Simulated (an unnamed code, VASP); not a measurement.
# Two plane-wave programs on Pt

```
Pt
1.0
     4.30074    0.00000    0.00000
    -2.15037    3.72455    0.00000
     0.00000    0.00000    4.96064
Pt
4
Direct
  0.00000 0.00000 0.25000
  0.00000 0.00000 0.75000
  0.33333 0.66667 0.75000
  0.66667 0.33333 0.25000
```

Alike in both runs: functional PBEsol; k mesh 12 × 12 × 10; occupations gaussian, width 0.1 eV; no spin polarisation.

The unnamed code relaxed the structure, and its values are those at the end. VASP's run is a single point on that final structure, the one shown.

```csv
,VASP,unnamed code
version,VASP 6.6.1,unnamed code
potentials or method,"VASP PAW PBE potentials, release 64 (Pt)","scalar-relativistic, plane waves, PAW"
plane-wave cutoff (eV),520,420
valence electrons in the cell,40,72
```

|  | VASP | unnamed code | unnamed code less VASP |
| --- | --- | --- | --- |
| gap on the k mesh at the Fermi level (eV) | none | none | - |
| pressure (GPa) | -0.4 | 0.0 | +0.42 |

VASP's potentials were made for PBE, not for PBEsol. A gap of «none» marks a metal or a gap that the smearing closes. VASP's potentials hold 40 valence electrons a cell and the unnamed code's 72, so a difference there can come from the potentials and not from the codes.

Spin-orbit coupling is off throughout.
